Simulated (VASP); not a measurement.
# Pb2F (Pn-3m) in VASP: notebook

Pb2F is run at these levels: PBE; tasks: single point.

All numbers are computed with VASP 6.6.1; they aren't measurements. Logs are shortened: lines on timing, memory, paths and dates and some standing lists are left out, and cuts for length are marked.

### Step 1. The cell of the first run

Symmetry: Pn-3m, No. 224, cubic system. Conventional cell: a = 5.602 Å, b = 5.602 Å, c = 5.602 Å, α = 90.00°, β = 90.00°, γ = 90.00°. Within 3.2 Å of Pb (site symmetry -3m) lie 2 F at 2.43 Å. Within 3.2 Å of F (site symmetry -43m) lie 4 Pb at 2.43 Å.

The cell was generated, and may not be a known phase.

### Step 2. Single point, PBE

INCAR

```
PREC = Accurate
ENCUT = 600
EDIFF = 1E-6
ISMEAR = 0
SIGMA = 0.2
LREAL = F
LASPH = T
NELM = 120
ALGO = Normal
ISIF = 2
LWAVE = F
LCHARG = F
GGA = PE
NBANDS = 44
GGA_COMPAT = F
```

KPOINTS

```
regular mesh
0
Gamma
  3 3 3
```

POSCAR

```
Pb2F
1.0
    5.6023491343      0.0000000000      0.0000000000
    0.0000000000      5.6023491343      0.0000000000
    0.0000000000      0.0000000000      5.6023491343
Pb F
4 2
Direct
    0.2500000000      0.2500000000      0.2500000000
    0.2500000000      0.7500000000      0.7500000000
    0.7500000000      0.7500000000      0.2500000000
    0.7500000000      0.2500000000      0.7500000000
    0.0000000000      0.0000000000      0.0000000000
    0.5000000000      0.5000000000      0.5000000000
```

Potentials or basis: VASP PAW PBE potentials, release 64 (Pb_d, F).

The run is started by

```sh
$ cat potpaw_PBE.64/Pb_d/POTCAR potpaw_PBE.64/F/POTCAR > POTCAR
$ mpirun -np 1 vasp_std > vasp.out
```

OUTCAR:

```text
PREC = Accurate
   ENCUT = 600
   EDIFF = 1E-6
   ISMEAR = 0
   LREAL = F
   LASPH = T
   NELM = 120
   ISIF = 2
   GGA = PE

 ion  position               nearest neighbor table
   1  0.250  0.250  0.250-   5 2.43   6 2.43   4 3.96   2 3.96   3 3.96   2 3.96   4 3.96   2 3.96
                             3 3.96   2 3.96   3 3.96   4 3.96   4 3.96   3 3.96
   2  0.250  0.750  0.750-   5 2.43   6 2.43   4 3.96   1 3.96   3 3.96   1 3.96   3 3.96   1 3.96
                             4 3.96   1 3.96   3 3.96   4 3.96   3 3.96   4 3.96
   3  0.750  0.750  0.250-   5 2.43   6 2.43   4 3.96   1 3.96   2 3.96   2 3.96   4 3.96   1 3.96
                             4 3.96   4 3.96   1 3.96   2 3.96   2 3.96   1 3.96
   4  0.750  0.250  0.750-   5 2.43   6 2.43   3 3.96   1 3.96   2 3.96   1 3.96   3 3.96   2 3.96
                             3 3.96   3 3.96   1 3.96   2 3.96   1 3.96   2 3.96
   5  0.000  0.000  0.000-   1 2.43   2 2.43   3 2.43   4 2.43
   6  0.500  0.500  0.500-   1 2.43   2 2.43   3 2.43   4 2.43

  LATTYP: Found a simple cubic cell.
 ALAT       =     5.6023491343

  Lattice vectors:

 A1 = (   5.6023491343,   0.0000000000,   0.0000000000)
 A2 = (   0.0000000000,   5.6023491343,   0.0000000000)
 A3 = (   0.0000000000,   0.0000000000,   5.6023491343)

Analysis of symmetry for initial positions (statically):
=====================================================================
 Subroutine PRICEL returns:
 Original cell was already a primitive cell.

 Routine SETGRP: Setting up the symmetry group for a
 simple cubic supercell.

 Subroutine GETGRP returns: Found 48 space group operations
 (whereof 24 operations were pure point group operations)
 out of a pool of 48 trial point group operations.

The static configuration has the point symmetry T_d .
 The point group associated with its full space group is O_h .

Analysis of symmetry for dynamics (positions and initial velocities):
=====================================================================
 Subroutine PRICEL returns:
 Original cell was already a primitive cell.

 Routine SETGRP: Setting up the symmetry group for a
 simple cubic supercell.

 Subroutine GETGRP returns: Found 48 space group operations
 (whereof 24 operations were pure point group operations)
 out of a pool of 48 trial point group operations.

The dynamic configuration has the point symmetry T_d .
 The point group associated with its full space group is O_h .

 Subroutine INISYM returns: Found 48 space group operations
 (whereof 24 operations are pure point group operations),
 and found     1 'primitive' translations

[... 87 lines left out ...]
   ISIF   =      2    stress and relaxation
   ISYM   =      2    0-nonsym 1-usesym 2-fastsym
   POTIM  = 0.5000    time-step for ionic-motion
   TEBEG  =    0.0;   TEEND  =   0.0 temperature during run
   PSTRESS=    0.0 pullay stress
   NELECT =      70.0000    total number of electrons
   NUPDOWN=      -1.0000    fix difference up-down
   EMIN   =  10.00;   EMAX   =-10.00  energy-range for DOS
   EFERMI =   0.00;   METHOD = LEGACY
   ISMEAR =     0;   SIGMA  =   0.20  broadening in eV -4-tet -1-fermi 0-gaus
   EFERMI_NEDOS =   21; number of points for ismear=-14 and -15
   IALGO  =     38    algorithm
   IMIX   =      4    mixing-type and parameters
     AMIX     =   0.40;   BMIX     =  1.00
     AMIX_MAG =   1.60;   BMIX_MAG =  1.00
  volume/ion in A,a.u.               =      29.31       197.77
  Fermi-wavevector in a.u.,A,eV,Ry     =   1.204307  2.275811 19.733294  1.450356
  Thomas-Fermi vector in A             =   2.340036
   LORBIT       =      0    0 simple, 1 ext, 2 COOP (PROOUT), +10 PAW based schemes
   GGA     = PE    functional components
   LHFCALC =     F    Hartree Fock is set to
   AEXX    =    0.0000 exact exchange contribution
   IVDW    =     0    specifies the selected vdW correction
   LEPSILON=     F    determine dielectric tensor
   LRPA    =     F    only Hartree local field effects (RPA)
 non-spin polarized calculation
 Gauss-broadening in eV      SIGMA  =   0.20
  energy-cutoff  :      600.00
  volume of cell :      175.84
 maximum number of plane-waves:      5888
 NGX is ok and might be reduce to    48
   NGX = 23   NGY = 23   NGZ = 23

 number of electron      70.0000014 magnetization

 Free energy of the ion-electron system (eV)
  ---------------------------------------------------
  ext. energy  EPLUGINS =         0.00000000
  ---------------------------------------------------
  free energy    TOTEN  =       -23.10177353 eV

  energy without entropy =      -23.08139501  energy(sigma->0) =      -23.09158427

 E-fermi :   4.9193     XC(G=0):  -8.9865

 val. band max:        4.5954022708   @ k =   0.3333   0.0000   0.0000
 cond. band min:       5.0787821130   @ k =   0.3333   0.3333   0.3333
 fundamental gap:      0.4833798421
 Fermi energy:         4.9193429050

 k-point     1 :       0.0000    0.0000    0.0000
  band No.  band energies     occupation
      1     -20.3002      2.00000
      2     -20.1712      2.00000
      3     -12.6279      2.00000
      4     -12.6279      2.00000
      5     -12.6279      2.00000
      6     -12.5694      2.00000
[... 177 lines left out ...]
     43       9.5299      0.00000
     44       9.5299      0.00000

------------------------ aborting loop because EDIFF is reached ----------------------------------------

  FORCE on cell =-STRESS in cart. coord.  units (eV):
  Direction    XX          YY          ZZ          XY          YZ          ZX
  --------------------------------------------------------------------------------------
  -------------------------------------------------------------------------------------
  Total       -0.0501470     -0.0501470     -0.0501470     -0.0000000     -0.0000000      0.0000000
  in kB       -0.4569249     -0.4569249     -0.4569249     -0.0000000     -0.0000000      0.0000000
  external PRESSURE =      -0.4569249 kB  Pullay stress =       0.0000000 kB

 VOLUME and BASIS-vectors are now :
 -----------------------------------------------------------------------------
  energy-cutoff  :      600.00
  volume of cell :      175.84
      direct lattice vectors                 reciprocal lattice vectors
     5.602349134  0.000000000  0.000000000     0.178496551  0.000000000  0.000000000
     0.000000000  5.602349134  0.000000000     0.000000000  0.178496551  0.000000000
     0.000000000  0.000000000  5.602349134     0.000000000  0.000000000  0.178496551

 POSITION                                       TOTAL-FORCE (eV/Angst)
 -----------------------------------------------------------------------------------
      1.40059      1.40059      1.40059         0.000000     -0.000000     -0.000000
      1.40059      4.20176      4.20176         0.000000      0.000000      0.000000
      4.20176      4.20176      1.40059        -0.000000      0.000000     -0.000000
      4.20176      1.40059      4.20176         0.000000      0.000000     -0.000000
      0.00000      0.00000      0.00000        -0.000000      0.000000     -0.000000
      2.80117      2.80117      2.80117        -0.000000      0.000000     -0.000000
 -----------------------------------------------------------------------------------
    total drift:                               -0.000000     -0.000000      0.000000

  FREE ENERGIE OF THE ION-ELECTRON SYSTEM (eV)
  ---------------------------------------------------
  free  energy   TOTEN  =       -23.1017735269 eV

  energy  without entropy=      -23.0813950144  energy(sigma->0) =      -23.09158427
```

Wall time 58 s (1 thread of Intel Xeon 8481C, shared host); peak memory 0.32 GiB.

Results:

```yaml
Free_energy: -23.1018 eV
Pressure: 0.0 GPa
Band_gap_on_the_k_mesh: zero (bands 35 and 36 overlap by 0.15 eV)
```

Caveat: the k points lie up to 0.37 Å⁻¹ apart; spin-orbit coupling is left out, which moves the levels of the heavy elements.

### Step 3. Single point, PBE

This run uses another cell than the first one, of 29.11 Å³/atom.

INCAR

```
  PREC = Accurate
  ENCUT = 600
  EDIFF = 1E-6
  ISMEAR = 0
  SIGMA = 0.2
  LREAL = F
  LASPH = T
  NELM = 120
  ALGO = Normal
  ISIF = 2
  LWAVE = F
  LCHARG = F
  GGA = PE
  NBANDS = 44
  GGA_COMPAT = F
```

KPOINTS

```
Automatic mesh
0
Gamma
  3 3 3
```

POSCAR

```
Pb2F
1.0
    5.5896988021      0.0000000000      0.0000000000
    0.0000000000      5.5896988021      0.0000000000
    0.0000000000      0.0000000000      5.5896988021
Pb F
4 2
Direct
    0.7500000000      0.7500000000      0.7500000000
    0.2500000000      0.2500000000      0.7500000000
    0.2500000000      0.7500000000      0.2500000000
    0.7500000000      0.2500000000      0.2500000000
    0.0000000000      0.0000000000      0.0000000000
    0.5000000000      0.5000000000      0.5000000000
```

Potentials or basis: VASP PAW PBE potentials, release 64 (Pb_d, F).

The run is started by

```sh
$ cat potpaw_PBE.64/Pb_d/POTCAR potpaw_PBE.64/F/POTCAR > POTCAR
$ mpirun -np 1 vasp_std > vasp.out
```

Run time: 45 s. Hardware: 1 thread of Intel Xeon (Emerald Rapids), shared host; peak memory 0.32 GiB.

It converged, with:

- Free energy: -23.1002 eV
- Pressure: 0.2 GPa
- Band gap on the k mesh: zero (bands 35 and 36 overlap by 0.15 eV)

Levels at points of the mesh, in eV from the Fermi level:
| k point | band 32 | band 33 | band 34 | band 35 | band 36 | band 37 | band 38 | band 39 |
| --- | --- | --- | --- | --- | --- | --- | --- | --- |
| (0.00, 0.00, 0.00) | -4.72 | -2.55 | -2.55 | 0.31 | 1.14 | 1.14 | 1.14 | 3.34 |

Caveat: the k points lie up to 0.37 Å⁻¹ apart; spin-orbit coupling is left out, which moves the levels of the heavy elements.

The gap in the log of VASP goes by the Fermi energy; the results here count the filled bands.